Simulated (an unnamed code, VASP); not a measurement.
# One calculation of YPt4, two programs

File INCAR:

```
SYSTEM = YPt4
PREC = Accurate ; ENCUT = 520
EDIFF = 1E-6 ; ISMEAR = 0
SIGMA = 0.1 ; LREAL = .False.
LASPH = .True. ; NELM = 100
ALGO = Fast ; ISIF = 2
LWAVE = .False. ; LCHARG = .False.
GGA = PE ; NBANDS = 34
```

File KPOINTS:

```
regular mesh
0
Gamma
  6 6 2
  0 0 0
```

The input POSCAR:

```
YPt4
1.0
    2.5977982800      0.0000000000      0.0000000000
   -1.2988991400      2.2497593100      0.0000000000
    0.0000000000      0.0000000000     10.3069332900
Y Pt
1 4
Direct
    0.0000000000      0.0000000000      0.5000000000
    0.3333333300      0.6666666700      0.7280468300
    0.6666666700      0.3333333300      0.9093489400
    0.3333333300      0.6666666700      0.0906510600
    0.6666666700      0.3333333300      0.2719531700
```

Input for the unnamed code:

```yaml
crystal:
  lattice:
    - [2.59779828, 0.0, 0.0]
    - [-1.29889914, 2.24975931, 0.0]
    - [0.0, 0.0, 10.30693329]
  atoms:
    - { symbol: "Y", position: [0.0, 0.0, 0.5] }
    - { symbol: Pt, position: [0.33333333, 0.66666667, 0.72804683] }
    - { symbol: Pt, position: [0.66666667, 0.33333333, 0.90934894] }
    - { symbol: Pt, position: [0.33333333, 0.66666667, 0.09065106] }
    - { symbol: Pt, position: [0.66666667, 0.33333333, 0.27195317] }
basis:
  ecutwfc: 420
kpoints:
  mp_grid: { grid: [6, 6, 2] }
hamiltonian:
  xc: pbe
scf:
  occupations: { method: gaussian, width: 0.1 }
  lower_state_search: "off"
output:
  forces: true
  stress: true
  eigenvalues: true
```

Alike in both runs: task single point; functional PBE; k mesh 6 × 6 × 2; occupations gaussian, width 0.1 eV; no spin polarisation.

|  | VASP | unnamed code |
| --- | --- | --- |
| version | VASP 6.6.1 | unnamed code |
| potentials or method | VASP PAW PBE potentials, release 64 (Y_sv, Pt) | scalar-relativistic, plane waves, PAW |
| plane-wave cutoff (eV) | 520 | 420 |
| valence electrons in the cell | 51 | 83 |

The unnamed code gave:

```
gap on the k mesh at the Fermi level (eV) : none
rms of the force components (eV/Å)        : 3.148
```

Q: Which values does VASP return?

A: gap on the k mesh at the Fermi level (eV): none; rms of the force components (eV/Å): 3.145.

Atom by atom the forces differ by 0.019 eV/Å (rms over components). A gap of «none» marks a metal or a gap that the smearing closes. VASP's potentials hold 51 valence electrons a cell and the unnamed code's 83, so a difference there can come from the potentials and not from the codes.

The k mesh is coarse, so the values compare programs but aren't converged. Neither program's run includes spin-orbit coupling.

Cost of the runs:

|  | unnamed code | VASP |
| --- | --- | --- |
| wall time | 2.9 s | not given |
| run on | 1 thread | 1 core |
| processor | Arm Neoverse V2 | Intel Xeon 6975P-C (Granite Rapids) |
| launch command | `dft run input.yaml --threads 1 --pin off --max-ram 2560MiB --backend cpu --events-out ev --progress --plain --runs-dir out` | `mpirun -np 1 vasp_std > vasp.out` |

Each time is that of a single run on a shared host, so it is rough. A run may also have computed things that aren't shown. The unnamed code was a development build. These times show the scale of the cost.
